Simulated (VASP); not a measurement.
# CsSnI3 in VASP: notebook

Runs on CsSnI3. Level: PBE. Tasks: single point.

All numbers are computed with VASP 6.6.1; they aren't measurements. Logs are shortened: lines on timing, memory, paths and dates and some standing lists are left out, and cuts for length are marked.

### Step 1. The cell of the first run

The structure is tetragonal, space group P4/mmm (No. 123). Conventional cell: a = 5.990 Å, b = 5.990 Å, c = 6.283 Å, α = 90.00°, β = 90.00°, γ = 90.00°. Cs (site symmetry 4/mmm) has 12 I at 4.24 to 4.34 Å and 8 Sn at 5.27 Å within 5.6 Å. Within 3.9 Å of Sn (site symmetry 4/mmm) lie 6 I at 2.99 to 3.14 Å. I (site symmetry mmm) has 2 Sn at 2.99 Å within 3.9 Å. I (site symmetry 4/mmm) has 2 Sn at 3.14 Å and 4 Cs at 4.24 Å and 8 I at 4.34 Å within 4.4 Å.

### Step 2. Single point, PBE (normal strain along x -0.0467, normal strain along z -0.0467)

INCAR reads:

```
SYSTEM = CsSnI3
ALGO = Normal ; EDIFF = 1E-7
ENCUT = 520 ; GGA = PE
ISIF = 2 ; ISMEAR = 0
LASPH = .True. ; LCHARG = .True.
LELF = .True. ; LREAL = .False.
LVHAR = .True. ; LWAVE = .False.
NBANDS = 30 ; NELM = 100
PREC = Accurate ; SIGMA = 0.05
```

KPOINTS reads:

```
k-points
0
Gamma
  6 6 6
  0 0 0
```

POSCAR reads:

```
CsSnI3
1.0
    5.9897462869      0.0000000000      0.0000000000
    0.0000000000      6.2831703419      0.0000000000
    0.0000000000      0.0000000000      5.9897462869
Cs Sn I
1 1 3
Direct
    0.0000000000      0.0000000000      0.0000000000
    0.5000000000      0.5000000000      0.5000000000
    0.0000000000      0.5000000000      0.5000000000
    0.5000000000      0.0000000000      0.5000000000
    0.5000000000      0.5000000000      0.0000000000
```

Potentials or basis: VASP PAW PBE potentials, release 64 (Cs_sv, Sn_d, I).

Launch:

```bash
cat potpaw_PBE.64/Cs_sv/POTCAR potpaw_PBE.64/Sn_d/POTCAR potpaw_PBE.64/I/POTCAR > POTCAR
mpirun -np 1 vasp_std > vasp.out
```

OUTCAR:

```text
SYSTEM = CsSnI3
   EDIFF = 1E-7
   ENCUT = 520
   GGA = PE
   ISIF = 2
   ISMEAR = 0
   LASPH = .True.
   LREAL = .False.
   NELM = 100
   PREC = Accurate

 ion  position               nearest neighbor table
   1  0.000  0.000  0.000-
   2  0.500  0.500  0.500-   3 2.99   5 2.99   5 2.99   3 2.99   4 3.14   4 3.14
   3  0.000  0.500  0.500-   2 2.99   2 2.99
   4  0.500  0.000  0.500-   2 3.14   2 3.14
   5  0.500  0.500  0.000-   2 2.99   2 2.99

  LATTYP: Found a simple tetragonal cell.
 ALAT       =     5.9897462869
 C/A-ratio  =     1.0489877268

  Lattice vectors:

 A1 = (  -5.9897462869,   0.0000000000,   0.0000000000)
 A2 = (   0.0000000000,   0.0000000000,   5.9897462869)
 A3 = (   0.0000000000,   6.2831703419,   0.0000000000)

Analysis of symmetry for initial positions (statically):
=====================================================================
 Subroutine PRICEL returns:
 Original cell was already a primitive cell.

 Routine SETGRP: Setting up the symmetry group for a
 simple tetragonal supercell.

 Subroutine GETGRP returns: Found 16 space group operations
 (whereof 16 operations were pure point group operations)
 out of a pool of 16 trial point group operations.

The static configuration has the point symmetry D_4h.

Analysis of symmetry for dynamics (positions and initial velocities):
=====================================================================
 Subroutine PRICEL returns:
 Original cell was already a primitive cell.

 Routine SETGRP: Setting up the symmetry group for a
 simple tetragonal supercell.

 Subroutine GETGRP returns: Found 16 space group operations
 (whereof 16 operations were pure point group operations)
 out of a pool of 16 trial point group operations.

The dynamic configuration has the point symmetry D_4h.

 Subroutine INISYM returns: Found 16 space group operations
 (whereof 16 operations are pure point group operations),
 and found     1 'primitive' translations

----------------------------------------------------------------------------------------

                                     Primitive cell
[... 86 lines left out ...]
   NGXF,Y,Z  is equivalent  to a cutoff of  26.64, 25.40, 26.64 a.u.
 SYSTEM =  CsSnI3
   PREC   = accura    normal or accurate (medium, high low for compatibility)
   ISTART =      0    job   : 0-new  1-cont  2-samecut
   ICHARG =      2    charge: 1-file 2-atom 10-const
   ISPIN  =      1    spin polarized calculation?
   LNONCOLLINEAR =      F non collinear calculations
   LSORBIT =      F    spin-orbit coupling
   LASPH  =      T    aspherical Exc in radial PAW
   ENCUT  =  520.0 eV  38.22 Ry    6.18 a.u.  11.14 11.68 11.14*2*pi/ulx,y,z
   NELM   =    100;   NELMIN=  2; NELMDL= -5     # of ELM steps
   EDIFF  = 0.1E-06   stopping-criterion for ELM
   LREAL  =      F    real-space projection
   EDIFFG = 0.1E-05   stopping-criterion for IOM
   NSW    =      0    number of steps for IOM
   IBRION =     -1    ionic relax: 0-MD 1-quasi-New 2-CG
   NFREE  =      0    steps in history (QN), initial steepest desc. (CG)
   ISIF   =      2    stress and relaxation
   ISYM   =      2    0-nonsym 1-usesym 2-fastsym
   POTIM  = 0.5000    time-step for ionic-motion
   TEBEG  =    0.0;   TEEND  =   0.0 temperature during run
   PSTRESS=    0.0 pullay stress
   NELECT =      44.0000    total number of electrons
   NUPDOWN=      -1.0000    fix difference up-down
   EMIN   =  10.00;   EMAX   =-10.00  energy-range for DOS
   EFERMI =   0.00;   METHOD = LEGACY
   ISMEAR =     0;   SIGMA  =   0.05  broadening in eV -4-tet -1-fermi 0-gaus
   EFERMI_NEDOS =   21; number of points for ismear=-14 and -15
   IALGO  =     38    algorithm
   IMIX   =      4    mixing-type and parameters
     AMIX     =   0.40;   BMIX     =  1.00
     AMIX_MAG =   1.60;   BMIX_MAG =  1.00
  volume/ion in A,a.u.               =      45.08       304.24
  Fermi-wavevector in a.u.,A,eV,Ry     =   0.949643  1.794566 12.270038  0.901822
  Thomas-Fermi vector in A             =   2.077945
   LORBIT       =      0    0 simple, 1 ext, 2 COOP (PROOUT), +10 PAW based schemes
   GGA     = PE    functional components
   LHFCALC =     F    Hartree Fock is set to
   AEXX    =    0.0000 exact exchange contribution
   IVDW    =     0    specifies the selected vdW correction
   LEPSILON=     F    determine dielectric tensor
   LRPA    =     F    only Hartree local field effects (RPA)
 non-spin polarized calculation
 Gauss-broadening in eV      SIGMA  =   0.05
  energy-cutoff  :      520.00
  volume of cell :      225.42
 maximum number of plane-waves:      6106
 NGX is ok and might be reduce to    48

 number of electron      43.9999992 magnetization

 Free energy of the ion-electron system (eV)
  ---------------------------------------------------
  ext. energy  EPLUGINS =         0.00000000
  ---------------------------------------------------
  free energy    TOTEN  =       -13.85990779 eV

  energy without entropy =      -13.85987996  energy(sigma->0) =      -13.85989387

 E-fermi :   3.5774     XC(G=0):  -7.7664

 val. band max:        3.5011561771   @ k =   0.5000   0.5000   0.5000
 cond. band min:       3.6715778964   @ k =   0.5000   0.5000   0.3333
 fundamental gap:      0.1704217193
 Fermi energy:         3.5774235553

 k-point     1 :       0.0000    0.0000    0.0000
  band No.  band energies     occupation
      1     -18.9407      2.00000
      2     -18.6792      2.00000
      3     -18.6749      2.00000
      4     -18.6492      2.00000
      5     -18.6492      2.00000
      6     -18.6417      2.00000
[... 781 lines left out ...]
     29       8.1285      0.00000
     30       8.3789      0.00000

 [... further k-points ...]
[... 5 lines left out ...]
  --------------------------------------------------------------------------------------
  -------------------------------------------------------------------------------------
  Total        3.7020535      0.8040798      3.7020535     -0.0000000      0.0000000      0.0000000
  in kB       26.3122256      5.7149715     26.3122256     -0.0000000      0.0000000      0.0000000
  external PRESSURE =      19.4464742 kB  Pullay stress =       0.0000000 kB

 VOLUME and BASIS-vectors are now :
 -----------------------------------------------------------------------------
  energy-cutoff  :      520.00
  volume of cell :      225.42
      direct lattice vectors                 reciprocal lattice vectors
     5.989746287  0.000000000  0.000000000     0.166951980  0.000000000  0.000000000
     0.000000000  6.283170342  0.000000000     0.000000000  0.159155322  0.000000000
     0.000000000  0.000000000  5.989746287     0.000000000  0.000000000  0.166951980

 POSITION                                       TOTAL-FORCE (eV/Angst)
 -----------------------------------------------------------------------------------
      0.00000      0.00000      0.00000         0.000000      0.000000      0.000000
      2.99487      3.14159      2.99487         0.000000      0.000000      0.000000
      0.00000      3.14159      2.99487         0.000000      0.000000      0.000000
      2.99487      0.00000      2.99487         0.000000      0.000000      0.000000
      2.99487      3.14159      0.00000         0.000000      0.000000      0.000000
 -----------------------------------------------------------------------------------
    total drift:                                0.000000     -0.000000     -0.000000

  FREE ENERGIE OF THE ION-ELECTRON SYSTEM (eV)
  ---------------------------------------------------
  free  energy   TOTEN  =       -13.8599077873 eV

  energy  without entropy=      -13.8598799569  energy(sigma->0) =      -13.85989387
```

OSZICAR:

```text
N       E                     dE             d eps       ncg     rms          rms(c)
DAV:   1     0.348181776021E+03    0.34818E+03   -0.18099E+04  2400   0.135E+03
DAV:   2     0.293708140704E+02   -0.31881E+03   -0.30531E+03  2766   0.284E+02
DAV:   3    -0.122916467996E+02   -0.41662E+02   -0.41204E+02  2852   0.114E+02
DAV:   4    -0.140061833171E+02   -0.17145E+01   -0.17110E+01  3068   0.270E+01
DAV:   5    -0.140594833802E+02   -0.53300E-01   -0.53295E-01  3618   0.455E+00    0.501E+00
DAV:   6    -0.138704836411E+02    0.18900E+00   -0.30565E-01  3160   0.294E+00    0.327E+00
DAV:   7    -0.138584506381E+02    0.12033E-01   -0.26702E-01  3106   0.210E+00    0.913E-01
DAV:   8    -0.138594647921E+02   -0.10142E-02   -0.40756E-02  2872   0.129E+00    0.336E-01
DAV:   9    -0.138596687705E+02   -0.20398E-03   -0.24860E-03  3012   0.388E-01    0.993E-02
DAV:  10    -0.138598549285E+02   -0.18616E-03   -0.39746E-04  3044   0.103E-01    0.352E-02
DAV:  11    -0.138599157118E+02   -0.60783E-04   -0.26302E-04  3022   0.111E-01    0.430E-02
DAV:  12    -0.138599112599E+02    0.44519E-05   -0.22902E-05  3042   0.232E-02    0.296E-02
DAV:  13    -0.138599090855E+02    0.21744E-05   -0.29948E-06  3118   0.106E-02    0.144E-02
DAV:  14    -0.138599078304E+02    0.12551E-05   -0.33785E-06  3238   0.133E-02    0.233E-03
DAV:  15    -0.138599077873E+02    0.43071E-07   -0.48066E-07  2812   0.342E-03
   1 F= -.13859908E+02 E0= -.13859894E+02  d E =-.278304E-04
```

stdout:

```text
POSCAR found type information on POSCAR CsSnI
 POSCAR found :  3 types and       5 ions
 scaLAPACK will be used
 LDA part: xc-table for (Slater+PW92), standard interpolation
 POSCAR, INCAR and KPOINTS ok, starting setup
 FFT: planning ... GRIDC
 FFT: planning ... GRID_SOFT
 FFT: planning ... GRID
 WAVECAR not read
 entering main loop
```

Wall time 2.5 min (1 thread of Intel Xeon 6975P-C (Granite Rapids), shared host); peak memory 0.48 GiB.

Results:

```yaml
Free_energy: -13.8599 eV
Pressure: 1.9 GPa
Band_gap_on_the_k_mesh: 0.17 eV (least direct gap 0.23 eV)
```

Stress tensor (GPa, compression positive):
```
2.63 0.00 0.00
0.00 0.57 0.00
0.00 0.00 2.63
```

Caveat: the cell differs from its parent crystal (normal strain along x -0.0467, normal strain along z -0.0467); semilocal functionals underestimate gaps, and a narrow one can read as zero; spin-orbit coupling is left out, which moves the levels of the heavy elements.

### Step 3. Single point, PBE (normal strain along x +0.0233, normal strain along z +0.0700)

INCAR reads:

```
SYSTEM = CsSnI3
ALGO = Normal
EDIFF = 1E-7
ENCUT = 520
GGA = PE
ISIF = 2
ISMEAR = 0
LASPH = .True.
LCHARG = .False.
LREAL = .False.
LWAVE = .False.
NBANDS = 30
NELM = 80
PREC = Accurate
SIGMA = 0.05
```

KPOINTS is that of step 2.

Changes to POSCAR since step 2:

```diff
@@ -2,5 +2,5 @@
 1.0
-    5.9897462869      0.0000000000      0.0000000000
+    6.4295682109      0.0000000000      0.0000000000
     0.0000000000      6.2831703419      0.0000000000
-    0.0000000000      0.0000000000      5.9897462869
+    0.0000000000      0.0000000000      6.7229922658
 Cs Sn I
```

Potentials or basis: VASP PAW PBE potentials, release 64 (Cs_sv, Sn_d, I).

Launch:

```bash
cat potpaw_PBE.64/Cs_sv/POTCAR potpaw_PBE.64/Sn_d/POTCAR potpaw_PBE.64/I/POTCAR > POTCAR
mpirun -np 1 vasp_std > vasp.out
```

It took 4.8 min on 1 thread of Intel Xeon Platinum 8488C (Sapphire Rapids), shared host; peak memory 0.66 GiB.

It converged, with:

```
Free energy            : -13.9039 eV
Pressure               : -1.0 GPa
Band gap on the k mesh : 0.61 eV
```

Stress tensor (GPa, compression positive):
```
-0.97  0.00  0.00
 0.00 -0.40  0.00
 0.00  0.00 -1.71
```

Levels at points of the mesh, in eV from the valence-band top:
```csv
k point,band 20,band 21,band 22,band 23,band 24,band 25
"(0.00, 0.00, 0.00)",-1.51,-1.51,-1.49,2.69,3.78,3.85
"(0.50, 0.00, 0.00)",-1.58,-1.58,-1.16,1.45,3.61,4.05
"(0.00, 0.50, 0.00)",-1.59,-1.58,-1.03,1.48,3.56,4.14
"(0.50, 0.50, 0.00)",-1.82,-1.10,-0.41,1.07,1.18,3.32
"(0.00, 0.00, 0.50)",-1.58,-1.57,-1.35,1.41,3.89,4.36
"(0.50, 0.00, 0.50)",-1.75,-1.20,-0.74,1.10,1.25,4.47
"(0.00, 0.50, 0.50)",-1.77,-1.18,-0.60,1.03,1.29,4.05
"(0.50, 0.50, 0.50)",-1.16,-1.09,0.00,0.61,0.80,0.93
```

Caveat: the cell differs from its parent crystal (normal strain along x +0.0233, normal strain along z +0.0700); semilocal functionals underestimate gaps, and a narrow one can read as zero; spin-orbit coupling is left out, which moves the levels of the heavy elements. A k mesh can miss the band edges.
